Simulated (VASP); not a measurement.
# SrCl3O (Pm-3m) in VASP: notebook

Runs on SrCl3O. Level: PBE. Tasks: single point.

Everything below comes from runs of VASP 6.6.1. Logs are shortened: lines on timing, memory, paths and dates and some standing lists are left out, and cuts for length are marked.

### 1 The cell of the first run

The structure is cubic, space group Pm-3m (No. 221). The conventional cell has a = 4.699 Å, b = 4.699 Å, c = 4.699 Å, α = 90.00°, β = 90.00°, γ = 90.00°. Sr (site symmetry m-3m) has 12 Cl at 3.32 Å and 8 O at 4.07 Å within 4.4 Å. Cl (site symmetry 4/mmm) has 2 O at 2.35 Å within 3.1 Å. Within 3.1 Å of O (site symmetry m-3m) lie 6 Cl at 2.35 Å.

The cell was built from a structure type or drawn by symmetry, and may not be a known phase.

### 2 Single point, PBE, collinear spin, ferromagnetic start

Contents of INCAR:

```
PREC = Accurate ; ENCUT = 520
EDIFF = 1E-7 ; ISMEAR = 0
SIGMA = 0.1 ; LREAL = F
LASPH = T ; NELM = 150
ALGO = Fast ; ISIF = 2
LWAVE = F ; LCHARG = T
ISPIN = 2 ; MAGMOM = 0 0 0 0 0.49
LORBIT = 11 ; GGA = PE
LELF = T ; LVHAR = T
NBANDS = 30
```

Contents of KPOINTS:

```
Automatic mesh
0
Gamma
  8 8 8
```

Contents of POSCAR:

```
SrCl3O
1.0
    4.6993726593      0.0000000000      0.0000000000
    0.0000000000      4.6993726593      0.0000000000
    0.0000000000      0.0000000000      4.6993726593
Sr Cl O
1 3 1
Direct
    0.0000000000      0.0000000000      0.0000000000
    0.5000000000      0.5000000000      0.0000000000
    0.0000000000      0.5000000000      0.5000000000
    0.5000000000      0.0000000000      0.5000000000
    0.5000000000      0.5000000000      0.5000000000
```

Potentials or basis: VASP PAW PBE potentials, release 64 (Sr_sv, Cl, O).

Launch:

```console
> cat potpaw_PBE.64/Sr_sv/POTCAR potpaw_PBE.64/Cl/POTCAR potpaw_PBE.64/O/POTCAR > POTCAR
> mpirun -np 1 vasp_std > vasp.out
```

OUTCAR:

```text
PREC = Accurate
   ENCUT = 520
   EDIFF = 1E-7
   ISMEAR = 0
   LREAL = F
   LASPH = T
   NELM = 150
   ISIF = 2
   ISPIN = 2
   LORBIT = 11
   GGA = PE

 ion  position               nearest neighbor table
   1  0.000  0.000  0.000-   2 3.32   3 3.32   4 3.32   3 3.32   4 3.32   2 3.32   3 3.32   3 3.32
                             2 3.32   4 3.32   4 3.32   2 3.32
   2  0.500  0.500  0.000-   1 3.32   1 3.32   1 3.32   1 3.32
   3  0.000  0.500  0.500-   1 3.32   1 3.32   1 3.32   1 3.32
   4  0.500  0.000  0.500-   1 3.32   1 3.32   1 3.32   1 3.32
   5  0.500  0.500  0.500-

  LATTYP: Found a simple cubic cell.
 ALAT       =     4.6993726593

  Lattice vectors:

 A1 = (   4.6993726593,   0.0000000000,   0.0000000000)
 A2 = (   0.0000000000,   4.6993726593,   0.0000000000)
 A3 = (   0.0000000000,   0.0000000000,   4.6993726593)

Analysis of symmetry for initial positions (statically):
=====================================================================
 Subroutine PRICEL returns:
 Original cell was already a primitive cell.

 Routine SETGRP: Setting up the symmetry group for a
 simple cubic supercell.

 Subroutine GETGRP returns: Found 48 space group operations
 (whereof 48 operations were pure point group operations)
 out of a pool of 48 trial point group operations.

The static configuration has the point symmetry O_h .

Analysis of symmetry for dynamics (positions and initial velocities):
=====================================================================
 Subroutine PRICEL returns:
 Original cell was already a primitive cell.

 Routine SETGRP: Setting up the symmetry group for a
 simple cubic supercell.

 Subroutine GETGRP returns: Found 48 space group operations
 (whereof 48 operations were pure point group operations)
 out of a pool of 48 trial point group operations.

The dynamic configuration has the point symmetry O_h .

Analysis of structural, dynamic, and magnetic symmetry:
=====================================================================
 Subroutine PRICEL returns:
 Original cell was already a primitive cell.

 Routine SETGRP: Setting up the symmetry group for a
 simple cubic supercell.

 Subroutine GETGRP returns: Found 48 space group operations
 (whereof 48 operations were pure point group operations)
 out of a pool of 48 trial point group operations.

The overall configuration has the point symmetry O_h .

 Subroutine INISYM returns: Found 48 space group operations
 (whereof 48 operations are pure point group operations),
 and found     1 'primitive' translations

[... 128 lines left out ...]
   IVDW    =     0    specifies the selected vdW correction
   LEPSILON=     F    determine dielectric tensor
   LRPA    =     F    only Hartree local field effects (RPA)
 spin polarized calculation
 RMM-DIIS sequential band-by-band and
 Gauss-broadening in eV      SIGMA  =   0.10
  energy-cutoff  :      520.00
  volume of cell :      103.78
 maximum number of plane-waves:      2829
 NGX is ok and might be reduce to    36
   NGX = 17   NGY = 17   NGZ = 17

 number of electron      36.9999992 magnetization       0.7274401

 Free energy of the ion-electron system (eV)
  ---------------------------------------------------
  ext. energy  EPLUGINS =         0.00000000
  ---------------------------------------------------
  free energy    TOTEN  =       -16.36237228 eV

  energy without entropy =      -16.35975193  energy(sigma->0) =      -16.36106210

 E-fermi :   3.5328     XC(G=0):  -9.3752

 val. band max:        3.4259177345   @ k =   0.5000   0.2500   0.2500
 cond. band min:       3.5371346383   @ k =   0.2500   0.2500   0.2500
 fundamental gap:      0.1112169038
 Fermi energy:         3.5328292522

 spin component 1

 k-point     1 :       0.0000    0.0000    0.0000
  band No.  band energies     occupation
      1     -32.4824      1.00000
      2     -15.2287      1.00000
      3     -14.3998      1.00000
      4     -14.3998      1.00000
      5     -14.3998      1.00000
      6     -11.3012      1.00000
[... 781 lines left out ...]
     29      11.9169      0.00000
     30      12.9398      0.00000

 [... further k-points ...]

 spin component 2

 k-point     1 :       0.0000    0.0000    0.0000
  band No.  band energies     occupation
      1     -32.4828      1.00000
      2     -14.6802      1.00000
      3     -14.4003      1.00000
      4     -14.4003      1.00000
      5     -14.4003      1.00000
      6     -11.1949      1.00000
[... 781 lines left out ...]
     29      11.9273      0.00000
     30      12.9857      0.00000

 [... further k-points ...]
[... 5 lines left out ...]
  --------------------------------------------------------------------------------------
  -------------------------------------------------------------------------------------
  Total       -0.0385942     -0.0385942     -0.0385942      0.0000000     -0.0000000      0.0000000
  in kB       -0.5958172     -0.5958172     -0.5958172      0.0000000     -0.0000000      0.0000000
  external PRESSURE =      -0.5958172 kB  Pullay stress =       0.0000000 kB

 VOLUME and BASIS-vectors are now :
 -----------------------------------------------------------------------------
  energy-cutoff  :      520.00
  volume of cell :      103.78
      direct lattice vectors                 reciprocal lattice vectors
     4.699372659  0.000000000  0.000000000     0.212794361  0.000000000  0.000000000
     0.000000000  4.699372659  0.000000000     0.000000000  0.212794361  0.000000000
     0.000000000  0.000000000  4.699372659     0.000000000  0.000000000  0.212794361

 POSITION                                       TOTAL-FORCE (eV/Angst)
 -----------------------------------------------------------------------------------
      0.00000      0.00000      0.00000         0.000000      0.000000      0.000000
      2.34969      2.34969      0.00000         0.000000      0.000000      0.000000
      0.00000      2.34969      2.34969         0.000000      0.000000      0.000000
      2.34969      0.00000      2.34969         0.000000      0.000000      0.000000
      2.34969      2.34969      2.34969         0.000000      0.000000      0.000000
 -----------------------------------------------------------------------------------
    total drift:                                0.000000      0.000000      0.000000

  FREE ENERGIE OF THE ION-ELECTRON SYSTEM (eV)
  ---------------------------------------------------
  free  energy   TOTEN  =       -16.3623722752 eV

  energy  without entropy=      -16.3597519311  energy(sigma->0) =      -16.36106210

 total charge

# of ion       s       p       d       tot
------------------------------------------
    1        1.986   5.753   0.103   7.842
    2        1.620   3.424   0.000   5.044
    3        1.620   3.424   0.000   5.044
    4        1.620   3.424   0.000   5.044
    5        1.649   3.036   0.000   4.684
--------------------------------------------------
tot          8.494  19.060   0.103  27.657

 magnetization (x)

# of ion       s       p       d       tot
------------------------------------------
    1       -0.000  -0.000  -0.000  -0.000
    2        0.004   0.076   0.000   0.080
    3        0.004   0.076   0.000   0.080
    4        0.004   0.076   0.000   0.080
    5        0.008   0.388   0.000   0.396
--------------------------------------------------
tot          0.018   0.617  -0.000   0.635
```

stdout:

```text
POSCAR found type information on POSCAR SrClO
 POSCAR found :  3 types and       5 ions
 scaLAPACK will be used
 LDA part: xc-table for (Slater+PW92), standard interpolation
 POSCAR, INCAR and KPOINTS ok, starting setup
 FFT: planning ... GRIDC
 FFT: planning ... GRID_SOFT
 FFT: planning ... GRID
 WAVECAR not read
 entering main loop
WARNING in EDDRMM: call to ZHEGV failed, returncode =   8  4     30
WARNING in EDDRMM: call to ZHEGV failed, returncode =   8  4     21
 num prob RMM:  17    -0.163623722752E+02    0.10192E-07   -0.33202E-07  4336   0.210E-03
```

It took 2.2 min on 1 thread of Intel Xeon Platinum 8488C (Sapphire Rapids), shared host; peak memory 0.35 GiB.

Results:

* Free energy: -16.3624 eV
* Pressure: -0.1 GPa
* Net moment: 0.73 μB per cell
* Site moments: Sr -0.00; Cl +0.08; O +0.40 μB
* Valence electrons inside the program's atomic spheres: Sr 7.84; Cl 5.04; O 4.68

Levels at points of the mesh, in eV from the Fermi level:
Spin up:
```csv
k point,band 15,band 16,band 17,band 18,band 19,band 20,band 21,band 22,band 23,band 24
"(0.00, 0.00, 0.00)",-2.82,-2.82,-2.82,0.91,0.91,0.91,2.45,2.61,2.61,3.75
"(0.50, 0.00, 0.00)",-3.06,-3.06,-2.62,-2.37,0.91,0.91,4.03,4.09,4.26,5.13
"(0.50, 0.50, 0.00)",-3.09,-2.41,-2.41,-2.11,-2.07,0.91,4.36,4.52,5.56,5.56
"(0.50, 0.50, 0.50)",-2.79,-2.09,-2.09,-2.00,-2.00,-2.00,3.42,3.99,3.99,3.99
```
Spin down:
```tsv
k point	band 15	band 16	band 17	band 18	band 19	band 20	band 21	band 22
(0.00, 0.00, 0.00)	-2.67	-2.67	-2.67	1.48	1.48	1.48	2.47	2.61
(0.50, 0.00, 0.00)	-2.95	-2.95	-2.41	-1.75	1.48	1.48	4.05	4.09
(0.50, 0.50, 0.00)	-2.86	-2.03	-1.91	-1.82	-1.82	1.49	4.36	4.54
(0.50, 0.50, 0.50)	-2.11	-1.95	-1.95	-1.95	-1.89	-1.89	3.43	4.01
```

### 3 Single point, PBE, collinear spin, ferromagnetic start

Contents of INCAR:

```
SYSTEM = SrCl3O
PREC = Accurate
ENCUT = 520
EDIFF = 1E-6
ISMEAR = 0
SIGMA = 0.1
LREAL = .FALSE.
LASPH = .TRUE.
NELM = 150
ALGO = Normal
ISIF = 2
LWAVE = .FALSE.
LCHARG = .TRUE.
ISPIN = 2
MAGMOM = 0 0.17 0.17 0.17 1.05
LORBIT = 11
GGA = PE
LELF = .TRUE.
LVHAR = .TRUE.
NBANDS = 30
```

Contents of KPOINTS:

```
regular mesh
0
G
  8 8 8
  0 0 0
```

POSCAR is that of step 2.

Potentials or basis: VASP PAW PBE potentials, release 64 (Sr_sv, Cl, O).

Launch:

```console
> cat potpaw_PBE.64/Sr_sv/POTCAR potpaw_PBE.64/Cl/POTCAR potpaw_PBE.64/O/POTCAR > POTCAR
> mpirun -np 1 vasp_std > vasp.out
```

OUTCAR:

```text
SYSTEM = SrCl3O
   PREC = Accurate
   ENCUT = 520
   EDIFF = 1E-6
   ISMEAR = 0
   LREAL = .FALSE.
   LASPH = .TRUE.
   NELM = 150
   ISIF = 2
   ISPIN = 2
   LORBIT = 11
   GGA = PE

 ion  position               nearest neighbor table
   1  0.000  0.000  0.000-   2 3.32   3 3.32   4 3.32   3 3.32   4 3.32   2 3.32   3 3.32   3 3.32
                             2 3.32   4 3.32   4 3.32   2 3.32
   2  0.500  0.500  0.000-   1 3.32   1 3.32   1 3.32   1 3.32
   3  0.000  0.500  0.500-   1 3.32   1 3.32   1 3.32   1 3.32
   4  0.500  0.000  0.500-   1 3.32   1 3.32   1 3.32   1 3.32
   5  0.500  0.500  0.500-

  LATTYP: Found a simple cubic cell.
 ALAT       =     4.6993726593

  Lattice vectors:

 A1 = (   4.6993726593,   0.0000000000,   0.0000000000)
 A2 = (   0.0000000000,   4.6993726593,   0.0000000000)
 A3 = (   0.0000000000,   0.0000000000,   4.6993726593)

Analysis of symmetry for initial positions (statically):
=====================================================================
 Subroutine PRICEL returns:
 Original cell was already a primitive cell.

 Routine SETGRP: Setting up the symmetry group for a
 simple cubic supercell.

 Subroutine GETGRP returns: Found 48 space group operations
 (whereof 48 operations were pure point group operations)
 out of a pool of 48 trial point group operations.

The static configuration has the point symmetry O_h .

Analysis of symmetry for dynamics (positions and initial velocities):
=====================================================================
 Subroutine PRICEL returns:
 Original cell was already a primitive cell.

 Routine SETGRP: Setting up the symmetry group for a
 simple cubic supercell.

 Subroutine GETGRP returns: Found 48 space group operations
 (whereof 48 operations were pure point group operations)
 out of a pool of 48 trial point group operations.
[... 164 lines left out ...]
  ext. energy  EPLUGINS =         0.00000000
  ---------------------------------------------------
  free energy    TOTEN  =       -16.36237230 eV

  energy without entropy =      -16.35975159  energy(sigma->0) =      -16.36106194

 E-fermi :   3.5327     XC(G=0):  -9.3752

 val. band max:        3.4257838446   @ k =   0.5000   0.2500   0.2500
 cond. band min:       3.5369835138   @ k =   0.2500   0.2500   0.2500
 fundamental gap:      0.1111996692
 Fermi energy:         3.5326885129

 spin component 1

 k-point     1 :       0.0000    0.0000    0.0000
  band No.  band energies     occupation
      1     -32.4822      1.00000
      2     -15.2289      1.00000
      3     -14.3996      1.00000
      4     -14.3996      1.00000
      5     -14.3996      1.00000
      6     -11.3013      1.00000
[... 781 lines left out ...]
     29      11.9168      0.00000
     30      12.9335      0.00000

 [... further k-points ...]

 spin component 2

 k-point     1 :       0.0000    0.0000    0.0000
  band No.  band energies     occupation
      1     -32.4826      1.00000
      2     -14.6804      1.00000
      3     -14.4001      1.00000
      4     -14.4001      1.00000
      5     -14.4001      1.00000
      6     -11.1950      1.00000
[... 781 lines left out ...]
     29      11.9272      0.00000
     30      12.9826      0.00000

 [... further k-points ...]
[... 5 lines left out ...]
  --------------------------------------------------------------------------------------
  -------------------------------------------------------------------------------------
  Total       -0.0381550     -0.0381550     -0.0381550     -0.0000000      0.0000000      0.0000000
  in kB       -0.5890363     -0.5890363     -0.5890363     -0.0000000      0.0000000      0.0000000
  external PRESSURE =      -0.5890363 kB  Pullay stress =       0.0000000 kB

 VOLUME and BASIS-vectors are now :
 -----------------------------------------------------------------------------
  energy-cutoff  :      520.00
  volume of cell :      103.78
      direct lattice vectors                 reciprocal lattice vectors
     4.699372659  0.000000000  0.000000000     0.212794361  0.000000000  0.000000000
     0.000000000  4.699372659  0.000000000     0.000000000  0.212794361  0.000000000
     0.000000000  0.000000000  4.699372659     0.000000000  0.000000000  0.212794361

 POSITION                                       TOTAL-FORCE (eV/Angst)
 -----------------------------------------------------------------------------------
      0.00000      0.00000      0.00000         0.000000      0.000000      0.000000
      2.34969      2.34969      0.00000         0.000000      0.000000      0.000000
      0.00000      2.34969      2.34969         0.000000      0.000000      0.000000
      2.34969      0.00000      2.34969         0.000000      0.000000      0.000000
      2.34969      2.34969      2.34969         0.000000      0.000000      0.000000
 -----------------------------------------------------------------------------------
    total drift:                                0.000000      0.000000      0.000000

  FREE ENERGIE OF THE ION-ELECTRON SYSTEM (eV)
  ---------------------------------------------------
  free  energy   TOTEN  =       -16.3623722954 eV

  energy  without entropy=      -16.3597515857  energy(sigma->0) =      -16.36106194

 total charge

# of ion       s       p       d       tot
------------------------------------------
    1        1.986   5.753   0.103   7.842
    2        1.620   3.424   0.000   5.044
    3        1.620   3.424   0.000   5.044
    4        1.620   3.424   0.000   5.044
    5        1.649   3.036   0.000   4.684
--------------------------------------------------
tot          8.494  19.060   0.103  27.657

 magnetization (x)

# of ion       s       p       d       tot
------------------------------------------
    1       -0.000  -0.000  -0.000  -0.000
    2        0.004   0.076   0.000   0.080
    3        0.004   0.076   0.000   0.080
    4        0.004   0.076   0.000   0.080
    5        0.008   0.388   0.000   0.396
--------------------------------------------------
tot          0.018   0.617  -0.000   0.635
```

OSZICAR:

```text
N       E                     dE             d eps       ncg     rms          rms(c)
DAV:   1     0.216790914433E+03    0.21679E+03   -0.17771E+04  4200   0.112E+03
DAV:   2    -0.152017597120E+01   -0.21831E+03   -0.20963E+03  5510   0.229E+02
DAV:   3    -0.161970831328E+02   -0.14677E+02   -0.14507E+02  5224   0.582E+01
DAV:   4    -0.166446530291E+02   -0.44757E+00   -0.44669E+00  6416   0.895E+00
DAV:   5    -0.166487948102E+02   -0.41418E-02   -0.41417E-02  5182   0.838E-01    0.112E+01
DAV:   6    -0.164315546351E+02    0.21724E+00   -0.10492E+00  4912   0.685E+00    0.698E+00
DAV:   7    -0.163803882361E+02    0.51166E-01   -0.35295E-01  5102   0.385E+00    0.399E+00
DAV:   8    -0.163595724714E+02    0.20816E-01   -0.10548E-01  5288   0.230E+00    0.869E-01
DAV:   9    -0.163619377139E+02   -0.23652E-02   -0.23269E-02  6004   0.736E-01    0.507E-01
DAV:  10    -0.163620149430E+02   -0.77229E-04   -0.14070E-03  5106   0.217E-01    0.187E-01
DAV:  11    -0.163622944794E+02   -0.27954E-03   -0.59197E-04  5108   0.126E-01    0.818E-02
DAV:  12    -0.163623560550E+02   -0.61576E-04   -0.12089E-04  5122   0.752E-02    0.261E-02
DAV:  13    -0.163623697672E+02   -0.13712E-04   -0.25763E-05  5156   0.281E-02    0.111E-02
DAV:  14    -0.163623717820E+02   -0.20148E-05   -0.31084E-06  4446   0.106E-02    0.457E-03
DAV:  15    -0.163623722954E+02   -0.51345E-06   -0.85368E-07  3656   0.553E-03
   1 F= -.16362372E+02 E0= -.16361062E+02  d E =-.262071E-02  mag=     0.7274
```

Wall time 1.9 min (1 thread of Intel Xeon Platinum 8488C (Sapphire Rapids), shared host); peak memory 0.35 GiB.

What came out:

```
Free energy                                           : -16.3624 eV
Pressure                                              : -0.1 GPa
Net moment                                            : 0.73 μB per cell
Site moments                                          : Sr -0.00; Cl +0.08; O +0.40 μB
Valence electrons inside the program's atomic spheres : Sr 7.84; Cl 5.04; O 4.68
```

Levels at points of the mesh, in eV from the Fermi level:
Spin up:
```
           k point  band 17  band 18  band 19  band 20  band 21  band 22
(0.00, 0.00, 0.00)    -2.82     0.91     0.91     0.91     2.45     2.61
(0.50, 0.00, 0.00)    -2.62    -2.37     0.91     0.91     4.03     4.09
(0.50, 0.50, 0.00)    -2.41    -2.11    -2.07     0.91     4.36     4.52
(0.50, 0.50, 0.50)    -2.09    -2.00    -2.00    -2.00     3.43     3.99
```
Spin down:
```tsv
k point	band 16	band 17	band 18	band 19	band 20	band 21
(0.00, 0.00, 0.00)	-2.67	-2.67	1.48	1.48	1.48	2.47
(0.50, 0.00, 0.00)	-2.94	-2.41	-1.75	1.48	1.48	4.05
(0.50, 0.50, 0.00)	-2.03	-1.91	-1.82	-1.82	1.49	4.36
(0.50, 0.50, 0.50)	-1.95	-1.95	-1.95	-1.89	-1.89	3.43
```
